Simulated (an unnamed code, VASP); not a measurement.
MoS2: VASP beside the unnamed code

Contents of INCAR:

```
SYSTEM = MoS2
PREC = Accurate ; ENCUT = 520
EDIFF = 1E-6 ; ISMEAR = 1
SIGMA = 0.0768 ; LREAL = .False.
LASPH = .True. ; NELM = 80
ALGO = Normal ; ISIF = 2
LWAVE = .False. ; LCHARG = .False.
GGA = PS ; NBANDS = 35
```

Contents of KPOINTS:

```
regular mesh
0
Gamma
  12 12 2
  0 0 0
```

The input POSCAR:

```
MoS2
1.0
    3.2045000000      0.0000000000      0.0000000000
   -1.6022500000      2.7751784064      0.0000000000
    0.0000000000      0.0000000000     12.1932000000
Mo S
2 4
Direct
    0.3333333333      0.6666666667      0.2500000000
    0.6666666667      0.3333333333      0.7500000000
    0.3333333333      0.6666666667      0.6259932117
    0.6666666667      0.3333333333      0.1259932117
    0.3333333333      0.6666666667      0.8740067883
    0.6666666667      0.3333333333      0.3740067883
```

Input for the unnamed code:

```yaml
crystal:
  lattice:
    - [3.2045, 0.0, 0.0]
    - [-1.60225, 2.7751784064, 0.0]
    - [0.0, 0.0, 12.1932]
  atoms:
    - { symbol: Mo, position: [0.3333333333, 0.6666666667, 0.25] }
    - { symbol: Mo, position: [0.6666666667, 0.3333333333, 0.75] }
    - { symbol: S, position: [0.3333333333, 0.6666666667, 0.6259932117] }
    - { symbol: S, position: [0.6666666667, 0.3333333333, 0.1259932117] }
    - { symbol: S, position: [0.3333333333, 0.6666666667, 0.8740067883] }
    - { symbol: S, position: [0.6666666667, 0.3333333333, 0.3740067883] }
basis:
  ecutwfc: 420
kpoints:
  mp_grid: { grid: [12, 12, 2] }
hamiltonian:
  xc: pbesol
scf:
  occupations: { method: cold, width: 0.2 }
output:
  forces: true
  stress: true
  eigenvalues: true
```

Alike in both runs: task single point; functional PBEsol; k mesh 12 × 12 × 2; no spin polarisation.

```csv
,VASP,unnamed code
version,VASP 6.6.1,unnamed code
potentials or method,"VASP PAW PBE potentials, release 64 (Mo_sv, S)","scalar-relativistic, plane waves, PAW"
plane-wave cutoff (eV),520,420
occupations,"methfessel-paxton of order 1, width 0.0768 eV","cold, width 0.2 eV"
valence electrons in the cell,52,52
```

|  | VASP | unnamed code | unnamed code less VASP |
| --- | --- | --- | --- |
| gap on the k mesh at the Fermi level (eV) | 0.55 | 0.53 | -0.018 |
| least direct gap on the mesh (eV) | 1.47 | 1.47 | -0.004 |
| pressure (GPa) | -0.9 | -0.8 | +0.03 |
| traceless stress, the component that is largest in VASP (GPa) | 5.67 | 5.69 | +0.016 |
| rms of the force components (eV/Å) | 0.232 | 0.232 | 0.0000 |

VASP's potentials were made for PBE, not for PBEsol. Atom by atom the forces differ by 0.000 eV/Å (rms over components).

Cost of the runs:

|  | VASP | unnamed code |
| --- | --- | --- |
| wall time | not given | 3.6 s |
| run on | 1 core | 2 threads |
| processor | Intel Xeon Platinum 8488C (Sapphire Rapids) | AMD EPYC 7R43 (Zen 3) |
| launch command | `mpirun -np 1 vasp_std > vasp.out` | `dft run input.yaml --threads 2 --pin off --max-ram 4096MiB --backend cpu --events-out ev --progress --plain --runs-dir out` |

Each time is that of a single run on a host shared with other jobs, which can slow it. A time includes anything else that the run computed. The unnamed code was a development build.
